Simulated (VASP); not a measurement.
Wanted: the native input for a VASP 6.6.1 run.

```
Task                   : single point
Functional             : PBE
Potentials or basis    : VASP PAW PBE potentials, release 64 (Ni)
Cutoff                 : 520 eV
k mesh                 : 15 × 15 × 10
Occupations            : fermi-dirac, width 0.1 eV
Spin                   : no spin polarisation
Dipole correction      : no
Further INCAR settings : ALGO = Normal; EDIFF = 1e-06; NBANDS = 17; ISYM = 0
```

The structure of Ni lies in POSCAR:

```
Ni
1.0
   -2.9467681740      2.9471191272      1.2170874305
    2.9471191272     -2.9467681740      1.2170874305
    1.5342682205      1.5342682205     -1.2164446592
Ni
2
Direct
    0.0000238181      0.9999761819      0.0000000000
    0.7499761819      0.2500238181      0.5000000000
```

These files were run (other wordings do the same):

INCAR

```
SYSTEM = Ni
PREC = Accurate
ENCUT = 520
EDIFF = 1E-6
ISMEAR = -1
SIGMA = 0.1
LREAL = .False.
LASPH = .True.
NELM = 80
ALGO = Normal
ISIF = 2
LWAVE = .False.
LCHARG = .False.
GGA = PE
ISYM = 0
NBANDS = 17
```

KPOINTS

```
Automatic mesh
0
Gamma
  15 15 10
  0 0 0
```

Potentials or basis: VASP PAW PBE potentials, release 64 (Ni).

Command:

```bash
$ cat potpaw_PBE.64/Ni/POTCAR > POTCAR
$ mpirun -np 1 vasp_std > vasp.out
```

Results of the run:

```json
{
  "Pressure": "0.0 GPa",
  "Band gap on the k mesh": "zero (bands 10 and 11 overlap by 0.71 eV)"
}
```

Caveat: the run has no spin polarisation.

Run time: 2.4 min on 1 thread of Intel(R) Xeon(R) 6975P-C (Granite Rapids), with other jobs on the host, peak memory 0.45 GiB.
